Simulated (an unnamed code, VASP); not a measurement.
# One calculation of MoSe, two programs

```
Mo Se
1.0
     0.00000    2.89288    2.89288
     2.89288    0.00000    2.89288
     2.89288    2.89288    0.00000
Mo Se
1 1
Direct
  0.00000 0.00000 0.00000
  0.50000 0.50000 0.50000
```

Alike in both runs: task single point; functional PBE-based screened hybrid with a share of 0.25 of exact exchange and HFSCREEN = 0.2; k mesh 4 × 4 × 4; occupations fermi-dirac, width 0.05 eV; no spin polarisation.

```csv
,VASP,unnamed code
version,VASP 6.6.1,unnamed code
potentials or method,"VASP PAW PBE potentials, release 64 (Mo_sv, Se)",unnamed-code PAW
plane-wave cutoff (eV),520,420
valence electrons in the cell,20,30
```

|  | VASP | unnamed code | unnamed code less VASP |
| --- | --- | --- | --- |
| gap on the k mesh at the Fermi level (eV) | none | none | - |
| pressure (GPa) | -20.6 | -23.7 | -3.12 |

VASP's potentials were made for PBE, not for PBE-based screened hybrid. A gap of «none» marks a metal or a gap that the smearing closes. VASP's potentials hold 20 valence electrons a cell and the unnamed code's 30, so a difference there can come from the potentials and not from the codes.

The k mesh is coarse, so the values compare programs but aren't converged.

Run times:

- unnamed code: 13 s of wall time on 1 NVIDIA H100 GPU, with 2 threads of an AMD EPYC 7R13 (Zen 3).

Each time is that of a single run on a shared host, so it is rough. A time includes anything else that the run computed. The unnamed code was a development build.
